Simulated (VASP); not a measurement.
A run of VASP 6.6.1:

Contents of INCAR:

```
  PREC = Accurate
  ENCUT = 500
  EDIFF = 1E-6
  ISMEAR = 0
  SIGMA = 0.1
  LREAL = False
  LASPH = True
  NELM = 120
  ALGO = Normal
  ISIF = 2
  LWAVE = False
  LCHARG = False
  GGA = PE
  ISYM = 0
  NBANDS = 19
  GGA_COMPAT = False
```

The input KPOINTS:

```
Automatic mesh
0
Gamma
  4 4 4
  0.5 0.5 0.5
```

File POSCAR:

```
SrCl2
1.0
    0.0000000000      3.4855000000      3.4855000000
    3.4855000000      0.0000000000      3.4855000000
    3.4855000000      3.4855000000      0.0000000000
Sr Cl
1 2
Direct
    0.0000000000      0.0000000000      0.0000000000
    0.2500000000      0.2500000000      0.2500000000
    0.7500000000      0.7500000000      0.7500000000
```

Potentials or basis: VASP PAW PBE potentials, release 64 (Sr_sv, Cl).

Launch:

```sh
$ cat potpaw_PBE.64/Sr_sv/POTCAR potpaw_PBE.64/Cl/POTCAR > POTCAR
$ mpirun -np 1 vasp_std > vasp.out
```

Hardware: 1 thread of Intel Xeon 8259CL, with other jobs on the host.

Problem. How long does it take, and how much memory?

Solution. Run time: 4.3 min on 1 thread of Intel Xeon 8259CL (shared host), peak memory 0.33 GiB. Counts: scf iterations 14, k points 128.
